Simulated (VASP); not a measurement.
# Ti (P6_3/mmc) in VASP: single point with PBE

Aim: the single point of Ti with PBE.

All numbers are computed with VASP 6.6.1; they aren't measurements. Logs are shortened: lines on timing, memory, paths and dates and some standing lists are left out, and cuts for length are marked.

**1. The cell of the first run**

The structure is hexagonal, space group P6_3/mmc (No. 194). Conventional cell: a = 2.939 Å, b = 2.939 Å, c = 4.649 Å, α = 90.00°, β = 90.00°, γ = 120.00°. Within 3.8 Å of Ti (site symmetry -6m2) lie 12 Ti at 2.88 to 2.94 Å.

**2. Single point, PBE**

The input, INCAR:

```
PREC = Accurate
ENCUT = 500
EDIFF = 1E-6
ISMEAR = 0
SIGMA = 0.1
LREAL = F
LASPH = T
NELM = 120
ALGO = Normal
ISIF = 2
LWAVE = F
LCHARG = T
GGA = PE
LELF = T
LVHAR = T
NBANDS = 19
GGA_COMPAT = F
```

The input, KPOINTS:

```
regular mesh
0
Gamma
  18 18 10
```

The input, POSCAR:

```
Ti
1.0
    2.9387565352      0.0000000000      0.0000000000
   -1.4693782676      2.5450378150      0.0000000000
    0.0000000000      0.0000000000      4.6492623853
Ti
2
Direct
    0.3333333333      0.6666666667      0.2500000000
    0.6666666667      0.3333333333      0.7500000000
```

Potentials or basis: VASP PAW PBE potentials, release 64 (Ti_sv).

Command:

```sh
cat potpaw_PBE.64/Ti_sv/POTCAR > POTCAR
mpirun -np 1 vasp_std > vasp.out
```

OUTCAR:

```text
PREC = Accurate
   ENCUT = 500
   EDIFF = 1E-6
   ISMEAR = 0
   LREAL = F
   LASPH = T
   NELM = 120
   ISIF = 2
   GGA = PE

 ion  position               nearest neighbor table
   1  0.333  0.667  0.250-   2 2.88   2 2.88   2 2.88   2 2.88   2 2.88   2 2.88
   2  0.667  0.333  0.750-   1 2.88   1 2.88   1 2.88   1 2.88   1 2.88   1 2.88

  LATTYP: Found a hexagonal cell.
 ALAT       =     2.9387565352
 C/A-ratio  =     1.5820508877

  Lattice vectors:

 A1 = (   2.9387565352,   0.0000000000,   0.0000000000)
 A2 = (  -1.4693782676,   2.5450378150,   0.0000000000)
 A3 = (   0.0000000000,   0.0000000000,   4.6492623853)

Analysis of symmetry for initial positions (statically):
=====================================================================
 Subroutine PRICEL returns:
 Original cell was already a primitive cell.

 Routine SETGRP: Setting up the symmetry group for a
 hexagonal supercell.

 Subroutine GETGRP returns: Found 24 space group operations
 (whereof 12 operations were pure point group operations)
 out of a pool of 24 trial point group operations.

The static configuration has the point symmetry D_3d.
 The point group associated with its full space group is D_6h.

Analysis of symmetry for dynamics (positions and initial velocities):
=====================================================================
 Subroutine PRICEL returns:
 Original cell was already a primitive cell.

 Routine SETGRP: Setting up the symmetry group for a
 hexagonal supercell.

 Subroutine GETGRP returns: Found 24 space group operations
 (whereof 12 operations were pure point group operations)
 out of a pool of 24 trial point group operations.

The dynamic configuration has the point symmetry D_3d.
 The point group associated with its full space group is D_6h.

 Subroutine INISYM returns: Found 24 space group operations
 (whereof 12 operations are pure point group operations),
 and found     1 'primitive' translations

----------------------------------------------------------------------------------------

                                     Primitive cell

  volume of cell :      34.7730

  direct lattice vectors                    reciprocal lattice vectors
     2.938756535  0.000000000  0.000000000     0.340279975  0.196460735  0.000000000
    -1.469378268  2.545037815  0.000000000     0.000000000  0.392921470  0.000000000
     0.000000000  0.000000000  4.649262385     0.000000000  0.000000000  0.215087882

  length of vectors
     2.938756535  2.938756535  4.649262385     0.392921470  0.392921470  0.215087882

  position of ions in fractional coordinates (direct lattice)
     0.333333333  0.666666667  0.250000000
     0.666666667  0.333333333  0.750000000

  ion indices of the primitive-cell ions
   primitive index   ion index
                 1           1
                 2           2

----------------------------------------------------------------------------------------

 KPOINTS: regular mesh

Automatic generation of k-mesh.
 Grid dimensions read from file:
 generate k-points for:   18   18   10

 Generating k-lattice:

  Cartesian coordinates                     Fractional coordinates (reciprocal lattice)
     0.018904443  0.010914485  0.000000000     0.055555556  0.000000000  0.000000000
     0.000000000  0.021828971  0.000000000     0.000000000  0.055555556  0.000000000
     0.000000000  0.000000000  0.021508788     0.000000000  0.000000000  0.100000000

  Length of vectors
     0.021828971  0.021828971  0.021508788

  Shift w.r.t. Gamma in fractional coordinates (k-lattice)
     0.000000000  0.000000000  0.000000000

 Subroutine IBZKPT returns following result:
 ===========================================

 Found    222 irreducible k-points:

 Following reciprocal coordinates:
            Coordinates               Weight
  0.000000  0.000000  0.000000      1.000000
  0.055556  0.000000  0.000000      6.000000
  0.111111  0.000000  0.000000      6.000000
  0.166667  0.000000  0.000000      6.000000
  0.222222  0.000000  0.000000      6.000000
  0.277778  0.000000  0.000000      6.000000
[... 16 lines left out ...]
  0.333333  0.111111  0.000000     12.000000
  0.388889  0.111111  0.000000     12.000000
 [... further k-points ...]
   k-points           NKPTS =    222   k-points in BZ     NKDIM =    222   number of bands    NBANDS=     19
   number of dos      NEDOS =    301   number of ions     NIONS =      2
   total plane-waves  NPLWV =  20736
   dimension x,y,z NGX =    24 NGY =   24 NGZ =   36
   dimension x,y,z NGXF=    48 NGYF=   48 NGZF=   72
   ions per type =               2
   NGX,Y,Z   is equivalent  to a cutoff of  13.58, 13.58, 12.87 a.u.
   NGXF,Y,Z  is equivalent  to a cutoff of  27.15, 27.15, 25.75 a.u.
 SYSTEM =  unknown system
   PREC   = accura    normal or accurate (medium, high low for compatibility)
   ISTART =      0    job   : 0-new  1-cont  2-samecut
   ICHARG =      2    charge: 1-file 2-atom 10-const
   ISPIN  =      1    spin polarized calculation?
   LNONCOLLINEAR =      F non collinear calculations
   LSORBIT =      F    spin-orbit coupling
   LASPH  =      T    aspherical Exc in radial PAW
   ENCUT  =  500.0 eV  36.75 Ry    6.06 a.u.   5.36  5.36  8.48*2*pi/ulx,y,z
   NELM   =    120;   NELMIN=  2; NELMDL= -5     # of ELM steps
   EDIFF  = 0.1E-05   stopping-criterion for ELM
   LREAL  =      F    real-space projection
   EDIFFG = 0.1E-04   stopping-criterion for IOM
   NSW    =      0    number of steps for IOM
   IBRION =     -1    ionic relax: 0-MD 1-quasi-New 2-CG
   NFREE  =      0    steps in history (QN), initial steepest desc. (CG)
   ISIF   =      2    stress and relaxation
   ISYM   =      2    0-nonsym 1-usesym 2-fastsym
   POTIM  = 0.5000    time-step for ionic-motion
   TEBEG  =    0.0;   TEEND  =   0.0 temperature during run
   PSTRESS=    0.0 pullay stress
   NELECT =      24.0000    total number of electrons
   NUPDOWN=      -1.0000    fix difference up-down
   EMIN   =  10.00;   EMAX   =-10.00  energy-range for DOS
   EFERMI =   0.00;   METHOD = LEGACY
   ISMEAR =     0;   SIGMA  =   0.10  broadening in eV -4-tet -1-fermi 0-gaus
   EFERMI_NEDOS =   21; number of points for ismear=-14 and -15
   IALGO  =     38    algorithm
   IMIX   =      4    mixing-type and parameters
     AMIX     =   0.40;   BMIX     =  1.00
     AMIX_MAG =   1.60;   BMIX_MAG =  1.00
  volume/ion in A,a.u.               =      17.39       117.33
  Fermi-wavevector in a.u.,A,eV,Ry     =   1.446765  2.733989 28.478742  2.093128
  Thomas-Fermi vector in A             =   2.564796
   LORBIT       =      0    0 simple, 1 ext, 2 COOP (PROOUT), +10 PAW based schemes
   GGA     = PE    functional components
   LHFCALC =     F    Hartree Fock is set to
   AEXX    =    0.0000 exact exchange contribution
   IVDW    =     0    specifies the selected vdW correction
   LEPSILON=     F    determine dielectric tensor
   LRPA    =     F    only Hartree local field effects (RPA)
 non-spin polarized calculation
 Gauss-broadening in eV      SIGMA  =   0.10
  energy-cutoff  :      500.00
  volume of cell :       34.77
 maximum number of plane-waves:       911
 NGX is ok and might be reduce to    24

 number of electron      24.0000002 magnetization

 Free energy of the ion-electron system (eV)
  ---------------------------------------------------
  ext. energy  EPLUGINS =         0.00000000
  ---------------------------------------------------
  free energy    TOTEN  =       -15.67700351 eV

  energy without entropy =      -15.66758672  energy(sigma->0) =      -15.67229512

 E-fermi :   8.3357     XC(G=0): -11.4925

 val. band max:        8.3259772941   @ k =   0.1667   0.0000   0.1000
 cond. band min:       8.3521309781   @ k =   0.0556   0.0000   0.5000
 fundamental gap:      0.0261536840
 Fermi energy:         8.3357099854

 k-point     1 :       0.0000    0.0000    0.0000
  band No.  band energies     occupation
      1     -48.5381      2.00000
      2     -48.4016      2.00000
      3     -25.1265      2.00000
      4     -24.4844      2.00000
      5     -24.4844      2.00000
      6     -24.4194      2.00000
[... 11 lines left out ...]
     18       9.9402      0.00000
     19      11.4708      0.00000

 k-point     2 :       0.0556    0.0000    0.0000
  band No.  band energies     occupation
      1     -48.5351      2.00000
      2     -48.4004      2.00000
      3     -25.1197      2.00000
      4     -24.4982      2.00000
      5     -24.4891      2.00000
      6     -24.4223      2.00000
[... 11 lines left out ...]
     18       9.8909      0.00000
     19      11.4976      0.00000

 k-point     3 :       0.1111    0.0000    0.0000
  band No.  band energies     occupation
      1     -48.5263      2.00000
      2     -48.3970      2.00000
      3     -25.0998      2.00000
      4     -24.5383      2.00000
      5     -24.5023      2.00000
      6     -24.4393      2.00000
[... 11 lines left out ...]
     18       9.8104      0.00000
     19      11.5649      0.00000

 k-point     4 :       0.1667    0.0000    0.0000
  band No.  band energies     occupation
      1     -48.5126      2.00000
      2     -48.3921      2.00000
      3     -25.0681      2.00000
      4     -24.6000      2.00000
      5     -24.5221      2.00000
      6     -24.5015      2.00000
[... 11 lines left out ...]
     18      10.0634      0.00000
     19      11.6474      0.00000

 k-point     5 :       0.2222    0.0000    0.0000
  band No.  band energies     occupation
      1     -48.4952      2.00000
      2     -48.3865      2.00000
      3     -25.0265      2.00000
      4     -24.6762      2.00000
      5     -24.5760      2.00000
      6     -24.5456      2.00000
[... 11 lines left out ...]
     18      10.3906      0.00000
     19      11.7255      0.00000
[... 334 lines left out ...]
      2     -48.3801      2.00000
      3     -24.9621      2.00000
      4     -24.7546      2.00000
      5     -24.6938      2.00000
      6     -24.5662      2.00000
[... 11 lines left out ...]
     18      11.1006      0.00000
     19      11.7395      0.00000

 k-point    22 :       0.2778    0.1111    0.0000
  band No.  band energies     occupation
      1     -48.4510      2.00000
      2     -48.3770      2.00000
      3     -24.9115      2.00000
      4     -24.8265      2.00000
      5     -24.7421      2.00000
      6     -24.6017      2.00000
[... 11 lines left out ...]
     18      11.5654      0.00000
     19      11.7708      0.00000

 k-point    23 :       0.3333    0.1111    0.0000
  band No.  band energies     occupation
      1     -48.4342      2.00000
      2     -48.3761      2.00000
      3     -24.8853      2.00000
      4     -24.8623      2.00000
      5     -24.7809      2.00000
      6     -24.6305      2.00000
[... 11 lines left out ...]
     18      11.7919      0.00000
     19      12.0464      0.00000

 k-point    24 :       0.3889    0.1111    0.0000
  band No.  band energies     occupation
      1     -48.4217      2.00000
      2     -48.3770      2.00000
      3     -24.9237      2.00000
      4     -24.8226      2.00000
      5     -24.8062      2.00000
      6     -24.6490      2.00000
[... 11 lines left out ...]
     18      11.8035      0.00000
     19      12.5328      0.00000

 [... further k-points ...]

------------------------ aborting loop because EDIFF is reached ----------------------------------------

  FORCE on cell =-STRESS in cart. coord.  units (eV):
  Direction    XX          YY          ZZ          XY          YZ          ZX
  --------------------------------------------------------------------------------------
  -------------------------------------------------------------------------------------
  Total       -0.0570049     -0.0570049     -0.0578532      0.0000000      0.0000000      0.0000000
  in kB       -2.6265227     -2.6265227     -2.6656085      0.0000000      0.0000000      0.0000000
  external PRESSURE =      -2.6395513 kB  Pullay stress =       0.0000000 kB

 VOLUME and BASIS-vectors are now :
 -----------------------------------------------------------------------------
  energy-cutoff  :      500.00
  volume of cell :       34.77
      direct lattice vectors                 reciprocal lattice vectors
     2.938756535  0.000000000  0.000000000     0.340279975  0.196460735  0.000000000
    -1.469378268  2.545037815  0.000000000     0.000000000  0.392921470  0.000000000
     0.000000000  0.000000000  4.649262385     0.000000000  0.000000000  0.215087882

 POSITION                                       TOTAL-FORCE (eV/Angst)
 -----------------------------------------------------------------------------------
     -0.00000      1.69669      1.16232        -0.000000      0.000000      0.000000
      1.46938      0.84835      3.48695         0.000000     -0.000000      0.000000
 -----------------------------------------------------------------------------------
    total drift:                               -0.000000      0.000000     -0.000000

  FREE ENERGIE OF THE ION-ELECTRON SYSTEM (eV)
  ---------------------------------------------------
  free  energy   TOTEN  =       -15.6770035098 eV

  energy  without entropy=      -15.6675867221  energy(sigma->0) =      -15.67229512
```

Wall time 3.6 min (1 thread of Intel Xeon 8481C, shared host); peak memory 0.24 GiB.

Results:

- Free energy: -15.6770 eV
- Pressure: -0.3 GPa
- Band gap on the k mesh: zero (bands 12 and 13 overlap by 1.10 eV)

The gap in the log of VASP goes by the Fermi energy; the results here count the filled bands.